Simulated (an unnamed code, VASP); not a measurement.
**MoS2: VASP beside the unnamed code**

```xyz
3
Lattice="1.5709 0.9070 6.0822 -1.5709 0.9070 6.0822 0.0000 -1.8139 6.0822" Properties=species:S:1:pos:R:3 pbc="T T T"
Mo    0.0000    0.0000    0.0000
S     0.0000    0.0000   13.6558
S     0.0000    0.0000   10.6725
```

Change from the starting cell: volume scaled by 0.98.

Alike in both runs: task single point; functional PBE; k mesh 13 × 13 × 13; occupations fermi-dirac, width 0.05 eV; no spin polarisation.

|  | VASP | unnamed code |
| --- | --- | --- |
| version | VASP 6.6.1 | unnamed code |
| potentials or method | VASP PAW PBE potentials, release 64 (Mo_sv, S), cutoff 520 eV | all-electron LAPW, scalar-relativistic |

```csv
,VASP,unnamed code,unnamed code less VASP
pressure (GPa),12.8,13.0,+0.20
"traceless stress, the component that is largest in VASP (GPa)",4.93,4.98,+0.048
rms of the force components (eV/Å),0.783,0.794,+0.0104
```

Atom by atom the forces differ by 0.010 eV/Å (rms over components). The unnamed code ran all-electron here, and VASP with PAW potentials.

Cost of the runs:

|  | VASP | unnamed code |
| --- | --- | --- |
| wall time | not given | 152 s |
| run on | 1 core | 1 thread |
| processor | AMD EPYC 9R45 (Zen 5) | Intel Xeon Platinum 8488C (Sapphire Rapids) |
| launch command | `mpirun -np 1 vasp_std > vasp.out` | `dft run input.yaml --threads 1 --pin off --max-ram 4096MiB --backend cpu --events-out ev --progress --plain --runs-dir out` |

Each time is that of a single run on a shared host, so it is rough. A time includes anything else that the run computed. The unnamed code was a development build.
